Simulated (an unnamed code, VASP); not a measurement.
# One calculation of In, two programs

```
In
1.0
     5.28646    0.00000    0.00000
    -2.64323    4.57821    0.00000
     0.00000    0.00000    3.24060
In
3
Direct
  0.00000 0.00000 0.00000
  0.33333 0.66667 0.50000
  0.66667 0.33333 0.50000
```

Alike in both runs: task relaxation of cell and atoms; functional BLYP; k mesh 7 × 7 × 10; occupations fermi-dirac, width 0.1 eV; no spin polarisation.

|  | VASP | unnamed code |
| --- | --- | --- |
| version | VASP 6.6.1 | unnamed code |
| potentials or method | VASP PAW PBE potentials, release 64 (In_d), cutoff 600 eV | plane waves (420 eV) with PAW, scalar-relativistic |
| valence electrons in the cell | 39 | 39 |

The unnamed code gave:

| Property | Result |
| --- | --- |
| relaxed volume (Å³/atom) | 31.49 |
| relaxed length of the cell vector where the two differ most in proportion (Å) | 3.495 |

What did VASP give for the same quantities?

Relaxed volume (Å³/atom): 31.59; relaxed length of the cell vector where the two differ most in proportion (Å): 3.503.

VASP's potentials were made for PBE, not for BLYP.

Noted on VASP's run: the volume moved by over 15 %.

How long it took:

|  | VASP | unnamed code |
| --- | --- | --- |
| wall time | not given | 15 s |
| run on | 1 core | 2 threads |
| processor | Intel Xeon 8259CL | Arm Neoverse V2 |
| launch command | `mpirun -np 1 vasp_std > vasp.out` | not recorded |

Each run was timed once on a host shared with other jobs, which can slow it. The unnamed code's time covers its whole relaxation, of 6 steps. The unnamed code was a development build.
